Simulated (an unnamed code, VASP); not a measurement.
# One calculation of HgH3, two programs

File INCAR:

```
PREC = Accurate ; ENCUT = 600
EDIFF = 1E-6 ; ISMEAR = 0
SIGMA = 0.02 ; LREAL = F
LASPH = T ; NELM = 80
ALGO = Normal ; ISIF = 3
LWAVE = F ; LCHARG = F
GGA = PE ; IBRION = 2
NSW = 100 ; EDIFFG = -0.01
```

KPOINTS

```
regular mesh
0
Gamma
  4 4 4
```

The input POSCAR:

```
HgH3
1.0
    6.2500025057      0.0000000000      0.0000000000
    0.0000000000      6.2500025057      0.0000000000
    0.0000000000      0.0000000000      6.2500025057
Hg H
2 6
Direct
    0.5000000000      0.5000000000      0.5000000000
    0.0000000000      0.0000000000      0.0000000000
    0.0603569171      0.5000000000      0.5000000000
    0.9396430829      0.5000000000      0.5000000000
    0.5000000000      0.0603569171      0.5000000000
    0.5000000000      0.9396430829      0.5000000000
    0.5000000000      0.5000000000      0.0603569171
    0.5000000000      0.5000000000      0.9396430829
```

Input for the unnamed code:

```yaml
crystal:
  lattice:
    - [6.2500025057, 0.0, 0.0]
    - [0.0, 6.2500025057, 0.0]
    - [0.0, 0.0, 6.2500025057]
  atoms:
    - { symbol: Hg, position: [0.5, 0.5, 0.5] }
    - { symbol: Hg, position: [0.0, 0.0, 0.0] }
    - { symbol: H, position: [0.0603569171, 0.5, 0.5] }
    - { symbol: H, position: [0.9396430829, 0.5, 0.5] }
    - { symbol: H, position: [0.5, 0.0603569171, 0.5] }
    - { symbol: H, position: [0.5, 0.9396430829, 0.5] }
    - { symbol: H, position: [0.5, 0.5, 0.0603569171] }
    - { symbol: H, position: [0.5, 0.5, 0.9396430829] }
basis:
  ecutwfc: 420
kpoints:
  mp_grid: { grid: [4, 4, 4] }
hamiltonian:
  xc: pbe
scf:
  occupations: { method: gaussian, width: 0.02 }
output:
  forces: true
  stress: true
  eigenvalues: true
relax:
  adjacent_minimum: "off"
  f_tol: 0.01
  max_steps: 80
  cell: { stress_tol: 0.05 }
```

Alike in both runs: task relaxation of cell and atoms; functional PBE; k mesh 4 × 4 × 4; occupations gaussian, width 0.02 eV; no spin polarisation.

|  | VASP | unnamed code |
| --- | --- | --- |
| version | VASP 6.6.1 | unnamed code |
| potentials or method | VASP PAW PBE potentials, release 64 (Hg, H), cutoff 600 eV | scalar-relativistic, plane waves, PAW |
| valence electrons in the cell | 30 | 46 |

```tsv
	VASP	unnamed code	unnamed code less VASP
gap on the k mesh at the Fermi level, each at its own relaxed structure (eV)	4.64	4.85	+0.210
relaxed volume (Å³/atom)	39.86	46.01	+6.150
relaxed cell length with the largest relative difference (Å)	6.832	7.167	+0.3347
```

One of these differences is far larger than is usual between the two programs; its cause wasn't traced. VASP's potentials hold 30 valence electrons a cell and the unnamed code's 46, so a difference there can come from the potentials and not from the codes.

Neither program's run includes spin-orbit coupling. Noted on VASP's run: the volume moved by over 15 %.

Time and hardware:

|  | unnamed code | VASP |
| --- | --- | --- |
| wall time | 33 s | not given |
| run on | 1 thread | 1 core |
| processor | Intel Xeon Platinum 8488C (Sapphire Rapids) | Intel Xeon 6975P-C (Granite Rapids) |
| launch command | `dft run input.yaml --threads 1 --pin off --max-ram 2560MiB --backend cpu --events-out ev --progress --plain --runs-dir out` | `mpirun -np 1 vasp_std > vasp.out` |

Each time is that of a single run on a host shared with other jobs, which can slow it. The unnamed code's time covers its whole relaxation, of 10 steps. The unnamed code was a development build. These times show the scale of the cost.
